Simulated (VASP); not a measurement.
Here is a VASP 6.6.1 calculation.

File INCAR:

```
ALGO = Normal ; EDIFF = 1E-6
ENCUT = 520 ; GGA = PE
GGA_COMPAT = F ; ISIF = 2
ISMEAR = -1 ; ISPIN = 2
LASPH = T ; LCHARG = T
LELF = T ; LORBIT = 11
LREAL = Auto ; LVHAR = T
LWAVE = F ; MAGMOM = 0 0 0 0 0 0.01 0 0 0 0.01 0 0 0 0.03 0 0 -0.01 0 0 0 0.14 0 0 0 0.14 0 0 0 0.02 0 0.01 0.2
NBANDS = 94 ; NELM = 200
NUPDOWN = 1.0 ; PREC = Accurate
SIGMA = 0.01
```

File KPOINTS:

```
k-points
0
Gamma
  1 1 1
```

Contents of POSCAR:

```
Al16GeN15
1.0
    6.2595139128      0.0000000578      0.0000000000
   -3.1297570064      5.4208980350      0.0000000000
    0.0000000000      0.0000000000     10.0348065929
Al N Ge
16 15 1
Direct
    0.3365974969      0.1641300680      0.2508872211
    0.1654214354      0.3351039628      0.4996379740
    0.3300501695      0.1704077432      0.7566114145
    0.1671075624      0.3329065836      1.0076988138
    0.3377561039      0.6707872859      0.2510672104
    0.1976745382      0.8596131266      0.5157978162
    0.3295551795      0.6598556623      0.7563798557
    0.1767633944      0.8373221349      0.9924227165
    0.8298035288      0.1629139375      0.2509801195
    0.6415500797      0.3033968960      0.5156702751
    0.8403897577      0.1706854962      0.7564860025
    0.6628289466      0.3235369761      0.9924838078
    0.8387342819      0.6620282557      0.1982992076
    0.6486042192      0.8519611228      0.5208869146
    0.8337435705      0.6667873591      0.7483720423
    0.6638208464      0.8362304949      0.9943100494
    0.3305795285      0.1705659367      0.4410899601
    0.1687351764      0.3319418493      0.1963459980
    0.3291880173      0.1709876124      0.9407716558
    0.1675620216      0.3323121789      0.6897602151
    0.3317729273      0.6746934330      0.4438784968
    0.1855237155      0.8385580052      0.1767993643
    0.3297908521      0.6596088213      0.9407371748
    0.1761770902      0.8369102707      0.7024272392
    0.8257793510      0.1684882409      0.4437520351
    0.6621257815      0.3154032747      0.1768674652
    0.8402059283      0.1701574900      0.9408742846
    0.6636194745      0.3241888841      0.7024194396
    0.6653190574      0.8352986270      0.1810346160
    0.8330607386      0.6671099556      0.9428432072
    0.6640334863      0.8361281826      0.7043379302
    0.8317062490      0.6696643654      0.4199801895
```

Potentials or basis: VASP PAW PBE potentials, release 64 (Al, N, Ge_d).

Command:

```sh
$ cat potpaw_PBE.64/Al/POTCAR potpaw_PBE.64/N/POTCAR potpaw_PBE.64/Ge_d/POTCAR > POTCAR
$ mpirun -np 1 vasp_gam > vasp.out
```

Task: Predict the largest force.

Result: 1.163 eV/Å.

Task: What does it give for the pressure?

Result: 12.0 GPa.

Forces in eV/Å, atoms in the order of the input:
```
Al   0.179 -0.107 -0.674
Al  -0.167  0.084 -0.315
Al   0.283 -0.160 -0.337
Al  -0.106  0.065 -0.684
Al   0.197  0.046 -0.700
Al  -0.132  0.178 -0.396
Al   0.083  0.078 -0.334
Al  -0.010  0.134 -0.364
Al   0.062 -0.197 -0.690
Al  -0.212  0.023 -0.395
Al  -0.035 -0.121 -0.337
Al  -0.120 -0.056 -0.362
Al  -0.076  0.047 -0.262
Al  -0.369  0.214 -0.457
Al   0.198 -0.126 -0.384
Al  -0.249  0.139 -0.279
N    0.612 -0.350  0.924
N   -0.241  0.131  1.014
N    0.086 -0.047  0.347
N   -0.170  0.121  0.018
N    0.277  0.013  0.637
N   -0.249 -0.003  0.321
N    0.203 -0.135  0.343
N   -0.208  0.130  0.557
N    0.111 -0.235  0.638
N   -0.120  0.203  0.316
N    0.232 -0.097  0.335
N   -0.231  0.128  0.551
N   -0.162  0.087  0.075
N    0.241 -0.130  0.645
N   -0.117  0.071  0.495
Ge   0.211 -0.128 -0.247
```

Caveat: the k points lie up to 1.16 Å⁻¹ apart, too coarse for converged energies, forces and pressures; the total moment is fixed, so each spin has its own Fermi level and the state may be an excited one.

The PBE single point behind this (32 atoms in its input) took 5.4 min of wall time on one MPI rank of Intel Xeon 8481C. The host was shared with other jobs.
